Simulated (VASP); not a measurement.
# Sn5S8 (a cell with a defect) in VASP: single point with PBE

Aim: the single point of Sn5S8 (a cell with a defect) with PBE.

All numbers are computed with VASP 6.6.1; they aren't measurements. Logs are shortened: lines on timing, memory, paths and dates and some standing lists are left out, and cuts for length are marked.

### Step 1. The cell of the first run

The cell holds a defect, 13 atoms: a = 7.210 Å, b = 6.244 Å, c = 5.460 Å, α = 90.00°, β = 90.00°, γ = 90.00°.

### Step 2. Single point, PBE

The input, INCAR:

```
PREC     = Accurate       # precision mode
ENCUT    = 400            # plane-wave cutoff, eV
EDIFF    = 1E-6           # SCF threshold, eV
ISMEAR   = 0              # smearing method
SIGMA    = 0.05           # smearing width, eV
LREAL    = F              # projectors in reciprocal space
LASPH    = T              # aspherical terms in the spheres
NELM     = 120            # most SCF steps
ALGO     = Normal         # electronic algorithm
ISIF     = 2              # what is computed and relaxed
LWAVE    = F              # write WAVECAR
LCHARG   = T              # write CHGCAR
GGA      = PE             # functional
LELF     = T              # ELF
LVHAR    = T            
NBANDS   = 71             # bands
GGA_COMPAT= F
```

The input, KPOINTS:

```
regular mesh
0
Gamma
  2 2 2
```

The input, POSCAR:

```
Sn5S8
1.0
   -3.6050000000     -6.2440430000      0.0000000000
    5.4075000000     -3.1220220000      0.0000000000
    0.0000000000      0.0000000000      5.4600000000
Sn S
5 8
Direct
    0.7135935282      0.5895660970      0.0180344322
    0.4926016267      0.0552806037      0.0863153846
    0.2563288246      0.5235638304      0.1816188645
    0.0777719349     -0.1602132547     -0.1945168498
    0.9645065702      0.3131452955     -0.1846155678
    0.4291997490      0.7101091253      0.7978316850
    0.5473619761      0.3806191260      0.3498177656
    0.2952536396      0.2183791717      0.7514496337
    0.2296454586      0.8975689095      0.3353120879
   -0.0933681284      0.5928944794      0.4983804029
    0.0341748941      0.2244370769      0.2827597070
    0.7229431735      0.0512397856      0.7299173993
    0.7688743714      0.8962548514      0.2848664835
```

Potentials or basis: VASP PAW PBE potentials, release 64 (Sn_d, S).

The run is started by

```sh
$ cat potpaw_PBE.64/Sn_d/POTCAR potpaw_PBE.64/S/POTCAR > POTCAR
$ mpirun -np 1 vasp_std > vasp.out
```

OUTCAR:

```text
PREC = Accurate
   ENCUT = 400
   EDIFF = 1E-6
   ISMEAR = 0
   LREAL = F
   LASPH = T
   NELM = 120
   ISIF = 2
   GGA = PE

 ion  position               nearest neighbor table
   1  0.714  0.590  0.018-  13 2.44   6 2.49   7 2.53   5 2.73  10 2.97  10 3.16   4 3.27   2 3.34
                             3 3.44   2 3.72
   2  0.493  0.055  0.086-  13 2.48   7 2.52   8 2.53   9 2.53  12 2.56   6 2.71   1 3.34   3 3.42
                             4 3.62   1 3.72
   3  0.256  0.524  0.182-   7 2.46   9 2.49  11 2.52   6 2.70   8 3.04  10 3.09   4 3.13   5 3.19
                             2 3.42   1 3.44
   4  0.078  0.840  0.805-  10 2.59   6 2.66   9 2.81   8 2.85  12 2.91   5 3.07   9 3.11   3 3.13
                             1 3.27   5 3.39   2 3.62
   5  0.965  0.313  0.815-  12 2.43   8 2.48  10 2.49  11 2.66   1 2.73  11 3.00   4 3.07   3 3.19
                             4 3.39
   6  0.429  0.710  0.798-   1 2.49   4 2.66   3 2.70   2 2.71
   7  0.547  0.381  0.350-   3 2.46   2 2.52   1 2.53
   8  0.295  0.218  0.751-   5 2.48   2 2.53   4 2.85   3 3.04
   9  0.230  0.898  0.335-   3 2.49  11 2.50   2 2.53   4 2.81   4 3.11
  10  0.907  0.593  0.498-  13 2.44   5 2.49   4 2.59  11 2.74   1 2.97   3 3.09   1 3.16
  11  0.034  0.224  0.283-   9 2.50   3 2.52   5 2.66  10 2.74   5 3.00
  12  0.723  0.051  0.730-   5 2.43   2 2.56  13 2.64   4 2.91
  13  0.769  0.896  0.285-  10 2.44   1 2.44   2 2.48  12 2.64

  LATTYP: Found a simple orthorhombic cell.
 ALAT       =     5.4600000000
 B/A-ratio  =     1.1435976870
 C/A-ratio  =     1.3205127949

  Lattice vectors:

 A1 = (   0.0000000000,   0.0000000000,  -5.4600000000)
 A2 = (   5.4075000000,  -3.1220220000,   0.0000000000)
 A3 = (  -3.6050000000,  -6.2440430000,   0.0000000000)

Analysis of symmetry for initial positions (statically):
=====================================================================
 Subroutine PRICEL returns:
 Original cell was already a primitive cell.

 Routine SETGRP: Setting up the symmetry group for a
 simple orthorhombic supercell.

 Subroutine GETGRP returns: Found  1 space group operations
 (whereof  1 operations were pure point group operations)
 out of a pool of  8 trial point group operations.

The static configuration has the point symmetry C_1 .

Analysis of symmetry for dynamics (positions and initial velocities):
=====================================================================
 Subroutine PRICEL returns:
 Original cell was already a primitive cell.

 Routine SETGRP: Setting up the symmetry group for a
 simple orthorhombic supercell.

 Subroutine GETGRP returns: Found  1 space group operations
 (whereof  1 operations were pure point group operations)
 out of a pool of  8 trial point group operations.

The dynamic configuration has the point symmetry C_1 .

 Subroutine INISYM returns: Found  1 space group operations
 (whereof  1 operations are pure point group operations),
 and found     1 'primitive' translations

----------------------------------------------------------------------------------------

                                     Primitive cell

  volume of cell :     245.8068

  direct lattice vectors                    reciprocal lattice vectors
    -3.605000000 -6.244043000  0.000000000    -0.069348136 -0.120114479  0.000000000
     5.407500000 -3.122022000  0.000000000     0.138696250 -0.080076319  0.000000000
     0.000000000  0.000000000  5.460000000     0.000000000  0.000000000  0.183150183

  length of vectors
     7.209999860  6.244043371  5.460000000     0.138696258  0.160152635  0.183150183

  position of ions in fractional coordinates (direct lattice)
     0.713593528  0.589566097  0.018034432
     0.492601627  0.055280604  0.086315385
     0.256328825  0.523563830  0.181618865
     0.077771935  0.839786745  0.805483150
     0.964506570  0.313145295  0.815384432
     0.429199749  0.710109125  0.797831685
     0.547361976  0.380619126  0.349817766
     0.295253640  0.218379172  0.751449634
     0.229645459  0.897568910  0.335312088
     0.906631872  0.592894479  0.498380403
     0.034174894  0.224437077  0.282759707
     0.722943173  0.051239786  0.729917399
     0.768874371  0.896254851  0.284866483

  ion indices of the primitive-cell ions
   primitive index   ion index
                 1           1
                 2           2
                 3           3
                 4           4
                 5           5
                 6           6
                 7           7
                 8           8
                 9           9
                10          10
                11          11
                12          12
                13          13

----------------------------------------------------------------------------------------

 KPOINTS: regular mesh

Automatic generation of k-mesh.
 Grid dimensions read from file:
 generate k-points for:    2    2    2

 Generating k-lattice:

  Cartesian coordinates                     Fractional coordinates (reciprocal lattice)
    -0.034674068 -0.060057239  0.000000000     0.500000000  0.000000000  0.000000000
     0.069348125 -0.040038160  0.000000000    -0.000000000  0.500000000  0.000000000
     0.000000000  0.000000000  0.091575092     0.000000000  0.000000000  0.500000000

  Length of vectors
     0.069348129  0.080076318  0.091575092

  Shift w.r.t. Gamma in fractional coordinates (k-lattice)
     0.000000000  0.000000000  0.000000000

 Subroutine IBZKPT returns following result:
 ===========================================

 Found      8 irreducible k-points:

 Following reciprocal coordinates:
            Coordinates               Weight
  0.000000  0.000000  0.000000      1.000000
  0.500000 -0.000000  0.000000      1.000000
  0.000000  0.500000  0.000000      1.000000
  0.500000  0.500000  0.000000      1.000000
  0.000000  0.000000  0.500000      1.000000
  0.500000 -0.000000  0.500000      1.000000
  0.000000  0.500000  0.500000      1.000000
  0.500000  0.500000  0.500000      1.000000
   k-points           NKPTS =      8   k-points in BZ     NKDIM =      8   number of bands    NBANDS=     71
   number of dos      NEDOS =    301   number of ions     NIONS =     13
   total plane-waves  NPLWV =  72576
   dimension x,y,z NGX =    48 NGY =   42 NGZ =   36
   dimension x,y,z NGXF=    96 NGYF=   84 NGZF=   72
   ions per type =               5   8
   NGX,Y,Z   is equivalent  to a cutoff of  11.07, 11.18, 10.96 a.u.
   NGXF,Y,Z  is equivalent  to a cutoff of  22.14, 22.36, 21.92 a.u.
 SYSTEM =  unknown system
   PREC   = accura    normal or accurate (medium, high low for compatibility)
   ISTART =      0    job   : 0-new  1-cont  2-samecut
   ICHARG =      2    charge: 1-file 2-atom 10-const
   ISPIN  =      1    spin polarized calculation?
   LNONCOLLINEAR =      F non collinear calculations
   LSORBIT =      F    spin-orbit coupling
   LASPH  =      T    aspherical Exc in radial PAW
   ENCUT  =  400.0 eV  29.40 Ry    5.42 a.u.  11.76 10.18  8.90*2*pi/ulx,y,z
   NELM   =    120;   NELMIN=  2; NELMDL= -5     # of ELM steps
   EDIFF  = 0.1E-05   stopping-criterion for ELM
   LREAL  =      F    real-space projection
   EDIFFG = 0.1E-04   stopping-criterion for IOM
   NSW    =      0    number of steps for IOM
   IBRION =     -1    ionic relax: 0-MD 1-quasi-New 2-CG
   NFREE  =      0    steps in history (QN), initial steepest desc. (CG)
   ISIF   =      2    stress and relaxation
   ISYM   =      2    0-nonsym 1-usesym 2-fastsym
   POTIM  = 0.5000    time-step for ionic-motion
   TEBEG  =    0.0;   TEEND  =   0.0 temperature during run
   PSTRESS=    0.0 pullay stress
   NELECT =     118.0000    total number of electrons
   NUPDOWN=      -1.0000    fix difference up-down
   EMIN   =  10.00;   EMAX   =-10.00  energy-range for DOS
   EFERMI =   0.00;   METHOD = LEGACY
   ISMEAR =     0;   SIGMA  =   0.05  broadening in eV -4-tet -1-fermi 0-gaus
   EFERMI_NEDOS =   21; number of points for ismear=-14 and -15
   IALGO  =     38    algorithm
   IMIX   =      4    mixing-type and parameters
     AMIX     =   0.40;   BMIX     =  1.00
     AMIX_MAG =   1.60;   BMIX_MAG =  1.00
  volume/ion in A,a.u.               =      18.91       127.60
  Fermi-wavevector in a.u.,A,eV,Ry     =   1.281851  2.422347 22.356306  1.643142
  Thomas-Fermi vector in A             =   2.414197
   LORBIT       =      0    0 simple, 1 ext, 2 COOP (PROOUT), +10 PAW based schemes
   GGA     = PE    functional components
   LHFCALC =     F    Hartree Fock is set to
   AEXX    =    0.0000 exact exchange contribution
   IVDW    =     0    specifies the selected vdW correction
   LEPSILON=     F    determine dielectric tensor
   LRPA    =     F    only Hartree local field effects (RPA)
 non-spin polarized calculation
 Gauss-broadening in eV      SIGMA  =   0.05
  energy-cutoff  :      400.00
  volume of cell :      245.81
 maximum number of plane-waves:      4494
 NGX is ok and might be reduce to    48
   NGX = 23   NGY = 21   NGZ = 17

 number of electron     118.0000022 magnetization

 Free energy of the ion-electron system (eV)
  ---------------------------------------------------
  ext. energy  EPLUGINS =         0.00000000
  ---------------------------------------------------
  free energy    TOTEN  =       -49.68023038 eV

  energy without entropy =      -49.67625366  energy(sigma->0) =      -49.67824202

 E-fermi :   8.5406     XC(G=0): -10.8236

 val. band max:        8.4965418660   @ k =   0.0000   0.5000   0.0000
 cond. band min:       8.5807152833   @ k =   0.0000   0.0000   0.5000
 fundamental gap:      0.0841734173
 Fermi energy:         8.5406310996

 k-point     1 :       0.0000    0.0000    0.0000
  band No.  band energies     occupation
      1     -13.5135      2.00000
      2     -13.5009      2.00000
      3     -13.4654      2.00000
      4     -13.4367      2.00000
      5     -13.4113      2.00000
      6     -13.3891      2.00000
[... 581 lines left out ...]
     70      12.8140      0.00000
     71      12.9196      0.00000

------------------------ aborting loop because EDIFF is reached ----------------------------------------

  FORCE on cell =-STRESS in cart. coord.  units (eV):
  Direction    XX          YY          ZZ          XY          YZ          ZX
  --------------------------------------------------------------------------------------
  -------------------------------------------------------------------------------------
  Total       34.0467821     23.8224479     23.8047018     -0.2843115      0.5787945      0.0811220
  in kB      221.9181604    155.2755792    155.1599095     -1.8531524      3.7726037      0.5287558
  external PRESSURE =     177.4512164 kB  Pullay stress =       0.0000000 kB

 VOLUME and BASIS-vectors are now :
 -----------------------------------------------------------------------------
  energy-cutoff  :      400.00
  volume of cell :      245.81
      direct lattice vectors                 reciprocal lattice vectors
    -3.605000000 -6.244043000  0.000000000    -0.069348136 -0.120114479  0.000000000
     5.407500000 -3.122022000  0.000000000     0.138696250 -0.080076319  0.000000000
     0.000000000  0.000000000  5.460000000     0.000000000  0.000000000  0.183150183

 POSITION                                       TOTAL-FORCE (eV/Angst)
 -----------------------------------------------------------------------------------
      0.61557     -6.29635      0.09847         0.104951      0.053399      0.047692
     -1.47690     -3.24841      0.47128         0.035760      0.070888     -0.030044
      1.90711     -3.23511      0.99164        -0.001004      0.192822      0.005862
      4.26078     -3.10744      4.39794         0.060757      0.127470      0.122410
     -1.78371     -7.00007      4.45200         0.042946     -0.095396     -0.031319
      2.29265     -4.89692      4.35616        -0.122501     -0.174905     -0.039771
      0.08496     -4.60605      1.91001        -0.016696     -0.030564     -0.022320
      0.11650     -2.52536      4.10292        -0.018482     -0.022702      0.073720
      4.02573     -4.23615      1.83080         0.213930     -0.059046     -0.074399
     -0.06233     -7.51208      2.72116        -0.054343      0.042446     -0.076259
      1.09044     -0.91409      1.54387        -0.155849     -0.109469      0.145529
     -2.32913     -4.67406      3.98535        -0.034395     -0.062997     -0.033702
      2.07471     -7.59901      1.55537        -0.055074      0.068054     -0.087399
 -----------------------------------------------------------------------------------
    total drift:                               -0.000426      0.000049     -0.001784

  FREE ENERGIE OF THE ION-ELECTRON SYSTEM (eV)
  ---------------------------------------------------
  free  energy   TOTEN  =       -49.6802303837 eV

  energy  without entropy=      -49.6762536598  energy(sigma->0) =      -49.67824202
```

Run time: 3.4 min. Hardware: 1 thread of AMD EPYC 7R13, shared host; peak memory 0.25 GiB.

Results:

```
Free energy            : -49.6802 eV
Pressure               : 17.7 GPa
Largest force          : 0.240 eV/Å
Band gap on the k mesh : zero (band 59 reaches 8.58 eV, above the bottom of band 60 at 8.47 eV)
```

Forces on the atoms (eV/Å):
```
Sn   0.105  0.053  0.048
Sn   0.036  0.071 -0.030
Sn  -0.001  0.193  0.006
Sn   0.061  0.127  0.122
Sn   0.043 -0.095 -0.031
S   -0.123 -0.175 -0.040
S   -0.017 -0.031 -0.022
S   -0.018 -0.023  0.074
S    0.214 -0.059 -0.074
S   -0.054  0.042 -0.076
S   -0.156 -0.109  0.146
S   -0.034 -0.063 -0.034
S   -0.055  0.068 -0.087
```

Levels at points of the mesh, in eV from the Fermi level:
| k point | band 55 | band 56 | band 57 | band 58 | band 59 | band 60 | band 61 | band 62 | band 63 | band 64 |
| --- | --- | --- | --- | --- | --- | --- | --- | --- | --- | --- |
| (0.00, 0.00, 0.00) | -1.54 | -1.44 | -0.84 | -0.39 | -0.19 | 0.33 | 0.95 | 1.50 | 1.79 | 2.32 |
| (0.50, 0.00, 0.00) | -1.47 | -1.19 | -0.99 | -0.58 | -0.22 | 0.45 | 1.13 | 1.41 | 1.74 | 2.61 |
| (0.00, 0.50, 0.00) | -1.48 | -0.88 | -0.86 | -0.41 | -0.04 | 0.51 | 0.86 | 1.11 | 1.69 | 1.99 |
| (0.50, 0.50, 0.00) | -1.74 | -1.37 | -1.02 | -0.71 | -0.09 | 0.67 | 1.09 | 1.39 | 1.70 | 2.00 |
| (0.00, 0.00, 0.50) | -1.14 | -0.98 | -0.87 | -0.79 | 0.04 | 0.61 | 0.91 | 1.26 | 1.65 | 2.02 |
| (0.50, 0.00, 0.50) | -1.38 | -1.11 | -0.62 | -0.36 | -0.26 | 0.49 | 1.09 | 1.18 | 2.02 | 2.56 |
| (0.00, 0.50, 0.50) | -1.69 | -1.29 | -1.00 | -0.86 | -0.61 | -0.07 | 0.43 | 0.94 | 1.41 | 1.82 |
| (0.50, 0.50, 0.50) | -1.83 | -1.57 | -1.00 | -0.77 | -0.30 | 0.35 | 0.97 | 1.81 | 2.21 | 2.45 |

Caveat: the k points lie up to 0.58 Å⁻¹ apart; spin-orbit coupling is left out, which moves the levels of the heavy elements.
